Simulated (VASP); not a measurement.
# Ga2AsP (R3m) in VASP: a series of runs

Ga2AsP is run at these levels: PBEsol; tasks: single point.

Program: VASP 6.6.1. These are calculated values, not measurements. Logs are shortened: lines on timing, memory, paths and dates and some standing lists are left out, and cuts for length are marked.

### 1 The cell of the first run

Symmetry: R3m, No. 160, trigonal system. The conventional cell has a = 4.149 Å, b = 4.149 Å, c = 17.275 Å, α = 90.00°, β = 90.00°, γ = 120.00°. Within 2.9 Å of Ga (site symmetry 3m) lie 1 As at 2.20 Å and 3 P at 2.49 Å. Ga (site symmetry 3m) has 1 P at 2.12 Å and 3 As at 2.51 Å within 2.8 Å. Within 2.8 Å of P (site symmetry 3m) lie 4 Ga at 2.12 to 2.49 Å. As (site symmetry 3m) has 4 Ga at 2.20 to 2.51 Å within 2.9 Å.

### 2 Single point, PBEsol

File INCAR:

```
ALGO     = Normal         # electronic algorithm
EDIFF    = 1E-6           # SCF threshold, eV
ENCUT    = 500            # plane-wave cutoff, eV
GGA      = PS             # functional
GGA_COMPAT= F            
ISIF     = 2              # what is computed and relaxed
ISMEAR   = 0              # smearing method
LASPH    = T              # aspherical terms in the spheres
LCHARG   = F              # write CHGCAR
LREAL    = F              # projectors in reciprocal space
LWAVE    = F              # write WAVECAR
NBANDS   = 26             # bands
NELM     = 120            # most SCF steps
PREC     = Accurate       # precision mode
SIGMA    = 0.05           # smearing width, eV
```

File KPOINTS:

```
k-points
0
Gamma
  12 12 12
```

File POSCAR:

```
Ga2AsP
1.0
    2.0745015624      1.1977140354      5.7583215899
   -2.0745015624      1.1977140354      5.7583215899
    0.0000000000     -2.3954280709      5.7583215899
Ga P As
2 1 1
Direct
    0.9975557000      0.9975557000      0.9975557000
    0.5024910400      0.5024910400      0.5024910400
    0.6250197800      0.6250197800      0.6250197800
    0.1249334700      0.1249334700      0.1249334700
```

Potentials or basis: VASP PAW PBE potentials, release 64 (Ga_d, P, As).

On the command line:

```bash
$ cat potpaw_PBE.64/Ga_d/POTCAR potpaw_PBE.64/P/POTCAR potpaw_PBE.64/As/POTCAR > POTCAR
$ mpirun -np 1 vasp_std > vasp.out
```

OUTCAR:

```text
EDIFF = 1E-6
   ENCUT = 500
   GGA = PS
   ISIF = 2
   ISMEAR = 0
   LASPH = T
   LREAL = F
   NELM = 120
   PREC = Accurate

 ion  position               nearest neighbor table
   1  0.998  0.998  0.998-   4 2.20   3 2.49   3 2.49   3 2.49
   2  0.502  0.502  0.502-   3 2.12   4 2.51   4 2.51   4 2.51
   3  0.625  0.625  0.625-   2 2.12   1 2.49   1 2.49   1 2.49
   4  0.125  0.125  0.125-   1 2.20   2 2.51   2 2.51   2 2.51

  LATTYP: Found a trigonal (rhomboedric) cell.
 ALAT       =     6.2366932886
 COS(alpha) =     0.7787166412

  Lattice vectors:

 A1 = (   2.0745015624,   1.1977140354,   5.7583215899)
 A2 = (  -2.0745015624,   1.1977140354,   5.7583215899)
 A3 = (   0.0000000000,  -2.3954280709,   5.7583215899)

Analysis of symmetry for initial positions (statically):
=====================================================================
 Subroutine PRICEL returns:
 Original cell was already a primitive cell.

 Routine SETGRP: Setting up the symmetry group for a
 trigonal (rhombohedral) supercell.

 Subroutine GETGRP returns: Found  6 space group operations
 (whereof  6 operations were pure point group operations)
 out of a pool of 12 trial point group operations.

The static configuration has the point symmetry C_3v.

Analysis of symmetry for dynamics (positions and initial velocities):
=====================================================================
 Subroutine PRICEL returns:
 Original cell was already a primitive cell.

 Routine SETGRP: Setting up the symmetry group for a
 trigonal (rhombohedral) supercell.

 Subroutine GETGRP returns: Found  6 space group operations
 (whereof  6 operations were pure point group operations)
 out of a pool of 12 trial point group operations.

The dynamic configuration has the point symmetry C_3v.

 Subroutine INISYM returns: Found  6 space group operations
 (whereof  6 operations are pure point group operations),
 and found     1 'primitive' translations

----------------------------------------------------------------------------------------

                                     Primitive cell

  volume of cell :      85.8448

  direct lattice vectors                    reciprocal lattice vectors
     2.074501562  1.197714035  5.758321590     0.241021751  0.139153973  0.057887238
    -2.074501562  1.197714035  5.758321590    -0.241021751  0.139153973  0.057887238
[... 89 lines left out ...]
   EDIFF  = 0.1E-05   stopping-criterion for ELM
   LREAL  =      F    real-space projection
   EDIFFG = 0.1E-04   stopping-criterion for IOM
   NSW    =      0    number of steps for IOM
   IBRION =     -1    ionic relax: 0-MD 1-quasi-New 2-CG
   NFREE  =      0    steps in history (QN), initial steepest desc. (CG)
   ISIF   =      2    stress and relaxation
   ISYM   =      2    0-nonsym 1-usesym 2-fastsym
   POTIM  = 0.5000    time-step for ionic-motion
   TEBEG  =    0.0;   TEEND  =   0.0 temperature during run
   PSTRESS=    0.0 pullay stress
   NELECT =      36.0000    total number of electrons
   NUPDOWN=      -1.0000    fix difference up-down
   EMIN   =  10.00;   EMAX   =-10.00  energy-range for DOS
   EFERMI =   0.00;   METHOD = LEGACY
   ISMEAR =     0;   SIGMA  =   0.05  broadening in eV -4-tet -1-fermi 0-gaus
   EFERMI_NEDOS =   21; number of points for ismear=-14 and -15
   IALGO  =     38    algorithm
   IMIX   =      4    mixing-type and parameters
     AMIX     =   0.40;   BMIX     =  1.00
     AMIX_MAG =   1.60;   BMIX_MAG =  1.00
  volume/ion in A,a.u.               =      21.46       144.83
  Fermi-wavevector in a.u.,A,eV,Ry     =   1.225381  2.315633 20.429929  1.501557
  Thomas-Fermi vector in A             =   2.360421
   LORBIT       =      0    0 simple, 1 ext, 2 COOP (PROOUT), +10 PAW based schemes
   GGA     = PS    functional components
   LHFCALC =     F    Hartree Fock is set to
   AEXX    =    0.0000 exact exchange contribution
   IVDW    =     0    specifies the selected vdW correction
   LEPSILON=     F    determine dielectric tensor
   LRPA    =     F    only Hartree local field effects (RPA)
 non-spin polarized calculation
 Gauss-broadening in eV      SIGMA  =   0.05
  energy-cutoff  :      500.00
  volume of cell :       85.84
 maximum number of plane-waves:      2206
 NGX is ok and might be reduce to    48
   NGX = 23   NGY = 23   NGZ = 23

 number of electron      36.0000000 magnetization

 Free energy of the ion-electron system (eV)
  ---------------------------------------------------
  ext. energy  EPLUGINS =         0.00000000
  ---------------------------------------------------
  free energy    TOTEN  =       -18.08097613 eV

  energy without entropy =      -18.08096972  energy(sigma->0) =      -18.08097292

 E-fermi :   4.1837     XC(G=0):  -9.8761

 val. band max:        4.1048719148   @ k =   0.0000   0.0000   0.0000
 cond. band min:       4.2565080712   @ k =   0.0000   0.0000   0.0000
 fundamental gap:      0.1516361564
 Fermi energy:         4.1837013275

 k-point     1 :       0.0000    0.0000    0.0000
  band No.  band energies     occupation
      1     -10.8094      2.00000
      2     -10.6729      2.00000
      3     -10.6150      2.00000
      4     -10.6150      2.00000
      5     -10.5716      2.00000
      6     -10.5716      2.00000
[... 685 lines left out ...]
     25      11.5708      0.00000
     26      12.3579      0.00000

 [... further k-points ...]

------------------------ aborting loop because EDIFF is reached ----------------------------------------

  FORCE on cell =-STRESS in cart. coord.  units (eV):
  Direction    XX          YY          ZZ          XY          YZ          ZX
  --------------------------------------------------------------------------------------
  -------------------------------------------------------------------------------------
  Total       -4.0390076     -4.0390076     13.6411639      0.0000000     -0.0000000      0.0000000
  in kB      -75.3826116    -75.3826116    254.5938668      0.0000000     -0.0000000      0.0000000
  external PRESSURE =      34.6095479 kB  Pullay stress =       0.0000000 kB

 VOLUME and BASIS-vectors are now :
 -----------------------------------------------------------------------------
  energy-cutoff  :      500.00
  volume of cell :       85.84
      direct lattice vectors                 reciprocal lattice vectors
     2.074501562  1.197714035  5.758321590     0.241021751  0.139153973  0.057887238
    -2.074501562  1.197714035  5.758321590    -0.241021751  0.139153973  0.057887238
     0.000000000 -2.395428071  5.758321590     0.000000000 -0.278307946  0.057887238

 POSITION                                       TOTAL-FORCE (eV/Angst)
 -----------------------------------------------------------------------------------
      0.00000     -0.00000     17.23274         0.000000      0.000000     -2.364004
      0.00000     -0.00000      8.68052         0.000000      0.000000     -2.574083
      0.00000     -0.00000     10.79719         0.000000     -0.000000      2.516605
      0.00000     -0.00000      2.15822         0.000000     -0.000000      2.421482
 -----------------------------------------------------------------------------------
    total drift:                               -0.000000      0.000000     -0.000253

  FREE ENERGIE OF THE ION-ELECTRON SYSTEM (eV)
  ---------------------------------------------------
  free  energy   TOTEN  =       -18.0809761260 eV

  energy  without entropy=      -18.0809697176  energy(sigma->0) =      -18.08097292
```

Wall time 13 min (1 thread of Oxide Virtual Turin-like, shared host); peak memory 0.57 GiB.

What came out:

```yaml
Free_energy: -18.0810 eV
Pressure: 3.5 GPa
Largest_force: 2.574 eV/Å
Band_gap_on_the_k_mesh: 0.15 eV
```

Forces in eV/Å, atoms in the order of the input:
```
Ga   0.000  0.000 -2.364
Ga   0.000  0.000 -2.574
P    0.000  0.000  2.517
As   0.000  0.000  2.421
```

Caveat: the stress differs along the axes, from -8 to 25 GPa; semilocal functionals underestimate gaps, and a narrow one can read as zero; the PAW data sets were made with another functional, which shifts forces and pressure a little. A k mesh can miss the band edges.

### 3 Single point, PBEsol

File INCAR:

```
PREC     = Accurate       # precision mode
ENCUT    = 500            # plane-wave cutoff, eV
EDIFF    = 1E-6           # SCF threshold, eV
ISMEAR   = 0              # smearing method
SIGMA    = 0.05           # smearing width, eV
LREAL    = False          # projectors in reciprocal space
LASPH    = True           # aspherical terms in the spheres
NELM     = 120            # most SCF steps
ALGO     = Normal         # electronic algorithm
ISIF     = 2              # what is computed and relaxed
LWAVE    = False          # write WAVECAR
LCHARG   = False          # write CHGCAR
GGA      = PS             # functional
NBANDS   = 26             # bands
GGA_COMPAT= False
```

File KPOINTS:

```
regular mesh
0
Gamma
  12 12 12
```

File POSCAR:

```
Ga2AsP
1.0
    2.0204935375      1.1665324878      6.0702771033
   -2.0204935375      1.1665324878      6.0702771033
    0.0000000000     -2.3330649756      6.0702771033
Ga P As
2 1 1
Direct
    0.9975557000      0.9975557000      0.9975557000
    0.5024910400      0.5024910400      0.5024910400
    0.6250197800      0.6250197800      0.6250197800
    0.1249334700      0.1249334700      0.1249334700
```

Potentials or basis: VASP PAW PBE potentials, release 64 (Ga_d, P, As).

On the command line:

```bash
$ cat potpaw_PBE.64/Ga_d/POTCAR potpaw_PBE.64/P/POTCAR potpaw_PBE.64/As/POTCAR > POTCAR
$ mpirun -np 1 vasp_std > vasp.out
```

OUTCAR:

```text
PREC = Accurate
   ENCUT = 500
   EDIFF = 1E-6
   ISMEAR = 0
   LREAL = False
   LASPH = True
   NELM = 120
   ISIF = 2
   GGA = PS

 ion  position               nearest neighbor table
   1  0.998  0.998  0.998-   4 2.32   3 2.44   3 2.44   3 2.44
   2  0.502  0.502  0.502-   3 2.23   4 2.47   4 2.47   4 2.47
   3  0.625  0.625  0.625-   2 2.23   1 2.44   1 2.44   1 2.44
   4  0.125  0.125  0.125-   1 2.32   2 2.47   2 2.47   2 2.47

  LATTYP: Found a trigonal (rhomboedric) cell.
 ALAT       =     6.5031881636
 COS(alpha) =     0.8069400066

  Lattice vectors:

 A1 = (   2.0204935375,   1.1665324878,   6.0702771033)
 A2 = (  -2.0204935375,   1.1665324878,   6.0702771033)
 A3 = (   0.0000000000,  -2.3330649756,   6.0702771033)

Analysis of symmetry for initial positions (statically):
=====================================================================
 Subroutine PRICEL returns:
 Original cell was already a primitive cell.

 Routine SETGRP: Setting up the symmetry group for a
 trigonal (rhombohedral) supercell.

 Subroutine GETGRP returns: Found  6 space group operations
 (whereof  6 operations were pure point group operations)
 out of a pool of 12 trial point group operations.

The static configuration has the point symmetry C_3v.

Analysis of symmetry for dynamics (positions and initial velocities):
=====================================================================
 Subroutine PRICEL returns:
 Original cell was already a primitive cell.

 Routine SETGRP: Setting up the symmetry group for a
 trigonal (rhombohedral) supercell.

 Subroutine GETGRP returns: Found  6 space group operations
 (whereof  6 operations were pure point group operations)
 out of a pool of 12 trial point group operations.

The dynamic configuration has the point symmetry C_3v.

 Subroutine INISYM returns: Found  6 space group operations
[... 118 lines left out ...]
   IALGO  =     38    algorithm
   IMIX   =      4    mixing-type and parameters
     AMIX     =   0.40;   BMIX     =  1.00
     AMIX_MAG =   1.60;   BMIX_MAG =  1.00
  volume/ion in A,a.u.               =      21.46       144.83
  Fermi-wavevector in a.u.,A,eV,Ry     =   1.225381  2.315633 20.429929  1.501557
  Thomas-Fermi vector in A             =   2.360421
   LORBIT       =      0    0 simple, 1 ext, 2 COOP (PROOUT), +10 PAW based schemes
   GGA     = PS    functional components
   LHFCALC =     F    Hartree Fock is set to
   AEXX    =    0.0000 exact exchange contribution
   IVDW    =     0    specifies the selected vdW correction
   LEPSILON=     F    determine dielectric tensor
   LRPA    =     F    only Hartree local field effects (RPA)
 non-spin polarized calculation
 Gauss-broadening in eV      SIGMA  =   0.05
  energy-cutoff  :      500.00
  volume of cell :       85.84
 maximum number of plane-waves:      2212
   NGX = 23   NGY = 23   NGZ = 23

 number of electron      35.9999996 magnetization

 Free energy of the ion-electron system (eV)
  ---------------------------------------------------
  ext. energy  EPLUGINS =         0.00000000
  ---------------------------------------------------
  free energy    TOTEN  =       -18.75500015 eV

  energy without entropy =      -18.75500015  energy(sigma->0) =      -18.75500015

 E-fermi :   4.3844     XC(G=0):  -9.8812

 val. band max:        4.1751032646   @ k =   0.0000   0.0000   0.0000
 cond. band min:       4.7138166767   @ k =   0.0000   0.0000   0.0000
 fundamental gap:      0.5387134122
 Fermi energy:         4.3844319580

 k-point     1 :       0.0000    0.0000    0.0000
  band No.  band energies     occupation
      1     -10.6891      2.00000
      2     -10.5744      2.00000
      3     -10.5744      2.00000
      4     -10.5395      2.00000
      5     -10.5183      2.00000
      6     -10.5183      2.00000
[... 685 lines left out ...]
     25      11.9481      0.00000
     26      12.1244      0.00000

 [... further k-points ...]

------------------------ aborting loop because EDIFF is reached ----------------------------------------

  FORCE on cell =-STRESS in cart. coord.  units (eV):
  Direction    XX          YY          ZZ          XY          YZ          ZX
  --------------------------------------------------------------------------------------
  -------------------------------------------------------------------------------------
  Total       -2.3988789     -2.3988789      5.7794249      0.0000000      0.0000000      0.0000000
  in kB      -44.7718297    -44.7718297    107.8651463      0.0000000      0.0000000      0.0000000
  external PRESSURE =       6.1071623 kB  Pullay stress =       0.0000000 kB

 VOLUME and BASIS-vectors are now :
 -----------------------------------------------------------------------------
  energy-cutoff  :      500.00
  volume of cell :       85.84
      direct lattice vectors                 reciprocal lattice vectors
     2.020493538  1.166532488  6.070277103     0.247464291  0.142873575  0.054912375
    -2.020493538  1.166532488  6.070277103    -0.247464291  0.142873575  0.054912375
     0.000000000 -2.333064976  6.070277103     0.000000000 -0.285747150  0.054912375

 POSITION                                       TOTAL-FORCE (eV/Angst)
 -----------------------------------------------------------------------------------
      0.00000      0.00000     18.16632         0.000000      0.000000     -0.917885
      0.00000      0.00000      9.15078         0.000000      0.000000     -1.002228
      0.00000      0.00000     11.38213         0.000000     -0.000000      0.984176
      0.00000      0.00000      2.27514         0.000000     -0.000000      0.935937
 -----------------------------------------------------------------------------------
    total drift:                               -0.000000      0.000000     -0.000149

  FREE ENERGIE OF THE ION-ELECTRON SYSTEM (eV)
  ---------------------------------------------------
  free  energy   TOTEN  =       -18.7550001489 eV

  energy  without entropy=      -18.7550001489  energy(sigma->0) =      -18.75500015
```

stdout:

```text
POSCAR found type information on POSCAR GaP As
 POSCAR found :  3 types and       4 ions
 scaLAPACK will be used
 -----------------------------------------------------------------------------
|                                                                             |
|                                                                             |
|     You enforced a specific xc type in the INCAR file but a different       |
|     I HOPE YOU KNOW WHAT YOU ARE DOING!                                     |
|                                                                             |
 -----------------------------------------------------------------------------

 LDA part: xc-table for (Slater+PW92), standard interpolation
 POSCAR, INCAR and KPOINTS ok, starting setup
 FFT: planning ... GRIDC
 FFT: planning ... GRID_SOFT
 FFT: planning ... GRID
 WAVECAR not read
 entering main loop
```

It took 14 min on 1 thread of Oxide Virtual Turin-like, shared host; peak memory 0.56 GiB.

What came out:

```
Free energy            : -18.7550 eV
Pressure               : 0.6 GPa
Largest force          : 1.002 eV/Å
Band gap on the k mesh : 0.54 eV
```

Forces in eV/Å, atoms in the order of the input:
```
Ga   0.000  0.000 -0.918
Ga   0.000  0.000 -1.002
P    0.000  0.000  0.984
As   0.000  0.000  0.936
```

Stress tensor (GPa, compression positive):
```
-4.48  0.00  0.00
 0.00 -4.48  0.00
 0.00  0.00 10.79
```

Caveat: the stress differs along the axes, from -4 to 11 GPa; semilocal functionals underestimate gaps, and a narrow one can read as zero; the PAW data sets were made with another functional, which shifts forces and pressure a little. A k mesh can miss the band edges.

(Continued in part 2 of 2.)
